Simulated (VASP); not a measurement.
A run of VASP 6.6.1 is set up as follows.

File INCAR:

```
PREC = Accurate
ENCUT = 600
EDIFF = 1E-6
ISMEAR = 0
SIGMA = 0.2
LREAL = F
LASPH = T
NELM = 200
ALGO = Normal
ISIF = 2
LWAVE = F
LCHARG = F
GGA = PE
NBANDS = 40
GGA_COMPAT = F
LMAXMIX = 6
```

KPOINTS

```
Automatic mesh
0
Gamma
  4 4 4
```

Contents of POSCAR:

```
La4YO
1.0
    0.0000000000      4.6226243545      4.6226243545
    4.6226243545      0.0000000000      4.6226243545
    4.6226243545      4.6226243545      0.0000000000
La Y O
4 1 1
Direct
    0.1249481753      0.6250172749      0.6250172749
    0.6250172749      0.6250172749      0.6250172749
    0.6250172749      0.1249481753      0.6250172749
    0.6250172749      0.6250172749      0.1249481753
    0.0000000000      0.0000000000      0.0000000000
    0.2500000000      0.2500000000      0.2500000000
```

Potentials or basis: VASP PAW PBE potentials, release 64 (La, Y_sv, O).

Command:

```sh
$ cat potpaw_PBE.64/La/POTCAR potpaw_PBE.64/Y_sv/POTCAR potpaw_PBE.64/O/POTCAR > POTCAR
$ mpirun -np 1 vasp_std > vasp.out
```

**Question.** What does it give for the band gap on the k mesh?

**Answer.** Zero (an odd number of electrons rules out a gap without spin polarisation).

**Question.** Predict the pressure.

**Answer.** 0.2 GPa.

Forces on the atoms (eV/Å):
```
La   0.022 -0.022 -0.022
La   0.022  0.022  0.022
La  -0.022  0.022 -0.022
La  -0.022 -0.022  0.022
Y    0.000  0.000  0.000
O    0.000  0.000  0.000
```

Caveat: spin-orbit coupling is left out, which moves the levels of the heavy elements.

Timing: the PBE single point behind this (6 atoms in its input) needed 5.9 min on one MPI rank of Intel Xeon 8481C. The host was shared with other jobs.
